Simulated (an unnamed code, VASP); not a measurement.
**Cl in VASP and in the unnamed code**

```
Cl
1.0
    -1.72611    1.72611    1.72611
     1.72611   -1.72611    1.72611
     1.72611    1.72611   -1.72611
Cl
1
Direct
  0.00000 0.00000 0.00000
```

Alike in both runs: task relaxation of cell and atoms; functional r2SCAN; k mesh 22 × 22 × 22; occupations gaussian, width 0.1 eV; no spin polarisation.

```csv
,VASP,unnamed code
version,VASP 6.6.1,unnamed code
potentials or method,"VASP PAW PBE potentials, release 64 (Cl)","scalar-relativistic, plane waves, PAW"
plane-wave cutoff (eV),600,500
valence electrons in the cell,7,7
```

VASP gave:

* gap on the k mesh at the Fermi level, each at its own relaxed structure (eV): none
* relaxed volume (Å³/atom): 20.78
* relaxed length of the cell vector where the two differ most in proportion (Å): 3.000

Q: Which values does the unnamed code return?

A: gap on the k mesh at the Fermi level, each at its own relaxed structure (eV): none; relaxed volume (Å³/atom): 20.77; relaxed length of the cell vector where the two differ most in proportion (Å): 2.999.

VASP's potentials were made for PBE, not for r2SCAN. A gap of «none» marks a metal or a gap that the smearing closes.
